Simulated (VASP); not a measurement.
# BaF2 (Fm-3m) in VASP: further runs

Runs on BaF2. Level: PBEsol. Tasks: single point, relaxation of cell and atoms.

All numbers are computed with VASP 6.6.1; they aren't measurements. Logs are shortened: lines on timing, memory, paths and dates and some standing lists are left out, and cuts for length are marked.

### Step 1. The cell of the first run

Symmetry: Fm-3m, No. 225, cubic system. Conventional cell: a = 6.076 Å, b = 6.076 Å, c = 6.076 Å, α = 90.00°, β = 90.00°, γ = 90.00°. Within 3.5 Å of Ba (site symmetry m-3m) lie 8 F at 2.63 Å. Within 3.5 Å of F (site symmetry -43m) lie 4 Ba at 2.63 Å and 6 F at 3.04 Å.

### Step 2. Single point, PBEsol

Contents of INCAR:

```
SYSTEM = BaF2
ALGO = Normal ; EDIFF = 1E-6
ENCUT = 1350 ; GGA = PS
GGA_COMPAT = .FALSE. ; ISIF = 2
ISMEAR = 0 ; LASPH = .TRUE.
LCHARG = .FALSE. ; LREAL = .FALSE.
LWAVE = .FALSE. ; NBANDS = 19
NELM = 120 ; PREC = Accurate
SIGMA = 0.01
```

Contents of KPOINTS:

```
k-points
0
G
  6 6 6
  0 0 0
```

Contents of POSCAR:

```
BaF2
1.0
    0.0000000000      3.0382027012      3.0382027012
    3.0382027012      0.0000000000      3.0382027012
    3.0382027012      3.0382027012      0.0000000000
Ba F
1 2
Direct
    0.0000000000      0.0000000000      0.0000000000
    0.2500000000      0.2500000000      0.2500000000
    0.7500000000      0.7500000000      0.7500000000
```

Potentials or basis: VASP PAW PBE potentials, release 64 (Ba_sv, F_h).

Run with:

```bash
$ cat potpaw_PBE.64/Ba_sv/POTCAR potpaw_PBE.64/F_h/POTCAR > POTCAR
$ mpirun -np 1 vasp_std > vasp.out
```

OUTCAR:

```text
SYSTEM = BaF2
   EDIFF = 1E-6
   ENCUT = 1350
   GGA = PS
   ISIF = 2
   ISMEAR = 0
   LASPH = .TRUE.
   LREAL = .FALSE.
   NELM = 120
   PREC = Accurate

 ion  position               nearest neighbor table
   1  0.000  0.000  0.000-   3 2.63   3 2.63   3 2.63   2 2.63   3 2.63   2 2.63   2 2.63   2 2.63

   2  0.250  0.250  0.250-   1 2.63   1 2.63   1 2.63   1 2.63
   3  0.750  0.750  0.750-   1 2.63   1 2.63   1 2.63   1 2.63

  LATTYP: Found a face centered cubic cell.
 ALAT       =     6.0764054024

  Lattice vectors:

 A1 = (   0.0000000000,   3.0382027012,   3.0382027012)
 A2 = (   3.0382027012,   0.0000000000,   3.0382027012)
 A3 = (   3.0382027012,   3.0382027012,   0.0000000000)

Analysis of symmetry for initial positions (statically):
=====================================================================
 Subroutine PRICEL returns:
 Original cell was already a primitive cell.

 Routine SETGRP: Setting up the symmetry group for a
 face centered cubic supercell.

 Subroutine GETGRP returns: Found 48 space group operations
 (whereof 48 operations were pure point group operations)
 out of a pool of 48 trial point group operations.

The static configuration has the point symmetry O_h .

Analysis of symmetry for dynamics (positions and initial velocities):
=====================================================================
 Subroutine PRICEL returns:
 Original cell was already a primitive cell.

 Routine SETGRP: Setting up the symmetry group for a
 face centered cubic supercell.

 Subroutine GETGRP returns: Found 48 space group operations
 (whereof 48 operations were pure point group operations)
 out of a pool of 48 trial point group operations.

The dynamic configuration has the point symmetry O_h .

 Subroutine INISYM returns: Found 48 space group operations
 (whereof 48 operations are pure point group operations),
 and found     1 'primitive' translations

----------------------------------------------------------------------------------------

                                     Primitive cell

  volume of cell :      56.0893

  direct lattice vectors                    reciprocal lattice vectors
     0.000000000  3.038202701  3.038202701    -0.164570981  0.164570981  0.164570981
     3.038202701  0.000000000  3.038202701     0.164570981 -0.164570981  0.164570981
     3.038202701  3.038202701  0.000000000     0.164570981  0.164570981 -0.164570981

  length of vectors
     4.296667465  4.296667465  4.296667465     0.285045301  0.285045301  0.285045301

  position of ions in fractional coordinates (direct lattice)
     0.000000000  0.000000000  0.000000000
     0.250000000  0.250000000  0.250000000
     0.750000000  0.750000000  0.750000000

  ion indices of the primitive-cell ions
   primitive index   ion index
                 1           1
                 2           2
                 3           3

----------------------------------------------------------------------------------------

 KPOINTS: k-points

Automatic generation of k-mesh.
 Grid dimensions read from file:
 generate k-points for:    6    6    6

 Generating k-lattice:

  Cartesian coordinates                     Fractional coordinates (reciprocal lattice)
    -0.027428497  0.027428497  0.027428497     0.166666667  0.000000000  0.000000000
     0.027428497 -0.027428497  0.027428497     0.000000000  0.166666667  0.000000000
     0.027428497  0.027428497 -0.027428497     0.000000000  0.000000000  0.166666667

  Length of vectors
     0.047507550  0.047507550  0.047507550

  Shift w.r.t. Gamma in fractional coordinates (k-lattice)
     0.000000000  0.000000000  0.000000000

 Subroutine IBZKPT returns following result:
 ===========================================

 Found     16 irreducible k-points:

 Following reciprocal coordinates:
            Coordinates               Weight
  0.000000  0.000000  0.000000      1.000000
  0.166667  0.000000  0.000000      8.000000
  0.333333  0.000000  0.000000      8.000000
  0.500000  0.000000  0.000000      4.000000
  0.166667  0.166667  0.000000      6.000000
  0.333333  0.166667  0.000000     24.000000
[... 8 lines left out ...]
 -0.333333  0.333333  0.166667     24.000000
 -0.333333  0.500000  0.166667     12.000000
   k-points           NKPTS =     16   k-points in BZ     NKDIM =     16   number of bands    NBANDS=     19
   number of dos      NEDOS =    301   number of ions     NIONS =      3
   total plane-waves  NPLWV = 157464
   dimension x,y,z NGX =    54 NGY =   54 NGZ =   54
   dimension x,y,z NGXF=   108 NGYF=  108 NGZF=  108
   ions per type =               1   2
   NGX,Y,Z   is equivalent  to a cutoff of  20.89, 20.89, 20.89 a.u.
   NGXF,Y,Z  is equivalent  to a cutoff of  41.79, 41.79, 41.79 a.u.
 SYSTEM =  BaF2
   PREC   = accura    normal or accurate (medium, high low for compatibility)
   ISTART =      0    job   : 0-new  1-cont  2-samecut
   ICHARG =      2    charge: 1-file 2-atom 10-const
   ISPIN  =      1    spin polarized calculation?
   LNONCOLLINEAR =      F non collinear calculations
   LSORBIT =      F    spin-orbit coupling
   LASPH  =      T    aspherical Exc in radial PAW
   ENCUT  = 1350.0 eV  99.22 Ry    9.96 a.u.  12.87 12.87 12.87*2*pi/ulx,y,z
   NELM   =    120;   NELMIN=  2; NELMDL= -5     # of ELM steps
   EDIFF  = 0.1E-05   stopping-criterion for ELM
   LREAL  =      F    real-space projection
   EDIFFG = 0.1E-04   stopping-criterion for IOM
   NSW    =      0    number of steps for IOM
   IBRION =     -1    ionic relax: 0-MD 1-quasi-New 2-CG
   NFREE  =      0    steps in history (QN), initial steepest desc. (CG)
   ISIF   =      2    stress and relaxation
   ISYM   =      2    0-nonsym 1-usesym 2-fastsym
   POTIM  = 0.5000    time-step for ionic-motion
   TEBEG  =    0.0;   TEEND  =   0.0 temperature during run
   PSTRESS=    0.0 pullay stress
   NELECT =      24.0000    total number of electrons
   NUPDOWN=      -1.0000    fix difference up-down
   EMIN   =  10.00;   EMAX   =-10.00  energy-range for DOS
   EFERMI =   0.00;   METHOD = LEGACY
   ISMEAR =     0;   SIGMA  =   0.01  broadening in eV -4-tet -1-fermi 0-gaus
   EFERMI_NEDOS =   21; number of points for ismear=-14 and -15
   IALGO  =     38    algorithm
   IMIX   =      4    mixing-type and parameters
     AMIX     =   0.40;   BMIX     =  1.00
     AMIX_MAG =   1.60;   BMIX_MAG =  1.00
  volume/ion in A,a.u.               =      18.70       126.17
  Fermi-wavevector in a.u.,A,eV,Ry     =   1.233631  2.331224 20.705954  1.521845
  Thomas-Fermi vector in A             =   2.368353
   LORBIT       =      0    0 simple, 1 ext, 2 COOP (PROOUT), +10 PAW based schemes
   GGA     = PS    functional components
   LHFCALC =     F    Hartree Fock is set to
   AEXX    =    0.0000 exact exchange contribution
   IVDW    =     0    specifies the selected vdW correction
   LEPSILON=     F    determine dielectric tensor
   LRPA    =     F    only Hartree local field effects (RPA)
 non-spin polarized calculation
 Gauss-broadening in eV      SIGMA  =   0.01
  energy-cutoff  :     1350.00
  volume of cell :       56.09
 maximum number of plane-waves:      6346
 NGX is ok and might be reduce to    54

 number of electron      24.0000000 magnetization

 Free energy of the ion-electron system (eV)
  ---------------------------------------------------
  ext. energy  EPLUGINS =         0.00000000
  ---------------------------------------------------
  free energy    TOTEN  =       -17.62010969 eV

  energy without entropy =      -17.62010969  energy(sigma->0) =      -17.62010969

 E-fermi :  -1.5743     XC(G=0):  -9.2044

 val. band max:       -1.6457568538   @ k =  -0.1667   0.1667   0.0000
 cond. band min:       5.2554394220   @ k =   0.0000   0.0000   0.0000
 fundamental gap:      6.9011962759
 Fermi energy:        -1.5742837524

 k-point     1 :       0.0000    0.0000    0.0000
  band No.  band energies     occupation
      1     -24.5759      2.00000
      2     -20.5359      2.00000
      3     -20.3930      2.00000
      4      -9.3004      2.00000
      5      -9.3004      2.00000
      6      -9.3004      2.00000
[... 11 lines left out ...]
     18      10.1902      0.00000
     19      14.1057      0.00000

 k-point     2 :       0.1667    0.0000    0.0000
  band No.  band energies     occupation
      1     -24.5056      2.00000
      2     -20.5704      2.00000
      3     -20.4807      2.00000
      4      -9.3622      2.00000
      5      -9.3556      2.00000
      6      -9.3556      2.00000
[... 11 lines left out ...]
     18      10.2105      0.00000
     19      13.0475      0.00000

 k-point     3 :       0.3333    0.0000    0.0000
  band No.  band energies     occupation
      1     -24.3533      2.00000
      2     -20.7280      2.00000
      3     -20.5799      2.00000
      4      -9.4620      2.00000
      5      -9.4601      2.00000
      6      -9.4601      2.00000
[... 11 lines left out ...]
     18      10.2910      0.00000
     19      12.2275      0.00000

 k-point     4 :       0.5000    0.0000    0.0000
  band No.  band energies     occupation
      1     -24.2701      2.00000
      2     -20.8374      2.00000
      3     -20.6061      2.00000
      4      -9.5098      2.00000
      5      -9.5098      2.00000
      6      -9.5022      2.00000
[... 11 lines left out ...]
     18      10.3604      0.00000
     19      12.8301      0.00000

 k-point     5 :       0.1667    0.1667    0.0000
  band No.  band energies     occupation
      1     -24.4817      2.00000
      2     -20.5746      2.00000
      3     -20.5172      2.00000
      4      -9.4399      2.00000
      5      -9.4399      2.00000
      6      -9.2489      2.00000
[... 11 lines left out ...]
     18      10.2941      0.00000
     19      14.1800      0.00000

 k-point     6 :       0.3333    0.1667    0.0000
  band No.  band energies     occupation
      1     -24.3547      2.00000
      2     -20.6842      2.00000
      3     -20.6209      2.00000
      4      -9.5560      2.00000
      5      -9.5549      2.00000
      6      -9.2762      2.00000
[... 11 lines left out ...]
     18      10.4524      0.00000
     19      12.8409      0.00000

 k-point     7 :       0.5000    0.1667    0.0000
  band No.  band energies     occupation
      1     -24.2436      2.00000
      2     -20.8207      2.00000
      3     -20.6658      2.00000
      4      -9.5902      2.00000
      5      -9.5901      2.00000
      6      -9.3988      2.00000
[... 11 lines left out ...]
     18      10.7684      0.00000
     19      12.7224      0.00000

 k-point     8 :      -0.3333    0.1667    0.0000
  band No.  band energies     occupation
      1     -24.2721      2.00000
      2     -20.7786      2.00000
      3     -20.6625      2.00000
      4      -9.5246      2.00000
      5      -9.5128      2.00000
      6      -9.4970      2.00000
[... 11 lines left out ...]
     18      10.8686      0.00000
     19      12.6738      0.00000

 k-point     9 :      -0.1667    0.1667    0.0000
  band No.  band energies     occupation
      1     -24.4065      2.00000
      2     -20.6195      2.00000
      3     -20.6000      2.00000
      4      -9.4828      2.00000
      5      -9.4105      2.00000
      6      -9.3946      2.00000
[... 11 lines left out ...]
     18      10.4790      0.00000
     19      12.8820      0.00000

 k-point    10 :       0.3333    0.3333    0.0000
  band No.  band energies     occupation
      1     -24.2742      2.00000
      2     -20.7838      2.00000
      3     -20.6507      2.00000
      4      -9.6953      2.00000
      5      -9.6953      2.00000
      6      -9.1347      2.00000
[... 11 lines left out ...]
     18      10.5712      0.00000
     19      14.0248      0.00000

 k-point    11 :       0.5000    0.3333    0.0000
  band No.  band energies     occupation
      1     -24.1878      2.00000
      2     -20.8671      2.00000
      3     -20.7061      2.00000
      4      -9.7440      2.00000
      5      -9.7416      2.00000
      6      -9.1809      2.00000
[... 11 lines left out ...]
     18      11.7660      0.00000
     19      13.0940      0.00000

 k-point    12 :      -0.3333    0.3333    0.0000
  band No.  band energies     occupation
      1     -24.1871      2.00000
      2     -20.8173      2.00000
      3     -20.7595      2.00000
      4      -9.6658      2.00000
      5      -9.6547      2.00000
      6      -9.3586      2.00000
[... 11 lines left out ...]
     18      12.1090      0.00000
     19      13.5056      0.00000

 k-point    13 :       0.5000    0.5000    0.0000
  band No.  band energies     occupation
      1     -24.1582      2.00000
      2     -20.9290      2.00000
      3     -20.6881      2.00000
      4      -9.8132      2.00000
      5      -9.8132      2.00000
      6      -9.0714      2.00000
[... 11 lines left out ...]
     18      11.7528      0.00000
     19      13.7537      0.00000

 k-point    14 :       0.5000    0.3333    0.1667
  band No.  band energies     occupation
      1     -24.2452      2.00000
      2     -20.7762      2.00000
      3     -20.7074      2.00000
      4      -9.6935      2.00000
      5      -9.5777      2.00000
      6      -9.3116      2.00000
[... 11 lines left out ...]
     18      11.2436      0.00000
     19      13.2395      0.00000

 k-point    15 :      -0.3333    0.3333    0.1667
  band No.  band energies     occupation
      1     -24.1871      2.00000
      2     -20.8178      2.00000
      3     -20.7591      2.00000
      4      -9.7595      2.00000
      5      -9.4606      2.00000
      6      -9.4590      2.00000
[... 11 lines left out ...]
     18      12.1650      0.00000
     19      12.9107      0.00000

 k-point    16 :      -0.3333    0.5000    0.1667
  band No.  band energies     occupation
      1     -24.1580      2.00000
      2     -20.8707      2.00000
      3     -20.7503      2.00000
      4      -9.8319      2.00000
      5      -9.6285      2.00000
      6      -9.2577      2.00000
[... 11 lines left out ...]
     18      13.3273      0.00000
     19      13.6329      0.00000

------------------------ aborting loop because EDIFF is reached ----------------------------------------

  FORCE on cell =-STRESS in cart. coord.  units (eV):
  Direction    XX          YY          ZZ          XY          YZ          ZX
  --------------------------------------------------------------------------------------
  -------------------------------------------------------------------------------------
  Total        1.1699701      1.1699701      1.1699701     -0.0000000     -0.0000000      0.0000000
  in kB       33.4198967     33.4198967     33.4198967     -0.0000000     -0.0000000      0.0000000
  external PRESSURE =      33.4198967 kB  Pullay stress =       0.0000000 kB

 VOLUME and BASIS-vectors are now :
 -----------------------------------------------------------------------------
  energy-cutoff  :     1350.00
  volume of cell :       56.09
      direct lattice vectors                 reciprocal lattice vectors
     0.000000000  3.038202701  3.038202701    -0.164570981  0.164570981  0.164570981
     3.038202701  0.000000000  3.038202701     0.164570981 -0.164570981  0.164570981
     3.038202701  3.038202701  0.000000000     0.164570981  0.164570981 -0.164570981

 POSITION                                       TOTAL-FORCE (eV/Angst)
 -----------------------------------------------------------------------------------
      0.00000      0.00000      0.00000        -0.000000      0.000000     -0.000000
      1.51910      1.51910      1.51910        -0.000000     -0.000000     -0.000000
      4.55730      4.55730      4.55730         0.000000      0.000000      0.000000
 -----------------------------------------------------------------------------------
    total drift:                                0.000000      0.000000      0.000000

  FREE ENERGIE OF THE ION-ELECTRON SYSTEM (eV)
  ---------------------------------------------------
  free  energy   TOTEN  =       -17.6201096903 eV

  energy  without entropy=      -17.6201096903  energy(sigma->0) =      -17.62010969
```

Run time: 2 min. Hardware: 1 thread of AMD EPYC 7R43 (Zen 3), shared host; peak memory 0.38 GiB.

Results:

| Quantity | Value |
| --- | --- |
| Free energy | -17.6201 eV |
| Pressure | 3.3 GPa |
| Band gap on the k mesh | 6.90 eV (least direct gap 6.99 eV) |

Levels at points of the mesh, in eV from the valence-band top:
| k point | band 10 | band 11 | band 12 | band 13 | band 14 | band 15 |
| --- | --- | --- | --- | --- | --- | --- |
| (0.00, 0.00, 0.00) | -0.09 | -0.09 | -0.09 | 6.90 | 9.34 | 9.34 |
| (0.50, 0.00, 0.00) | -0.34 | -0.15 | -0.15 | 9.37 | 9.37 | 9.39 |
| (0.50, 0.50, 0.00) | -0.27 | -0.27 | -0.18 | 7.29 | 9.23 | 11.02 |

Caveat: the cell stands under pressure; the PAW data sets were made with another functional, which shifts forces and pressure a little; spin-orbit coupling is left out, which moves the levels of the heavy elements. A k mesh can miss the band edges.

[end of part 1 of 2]
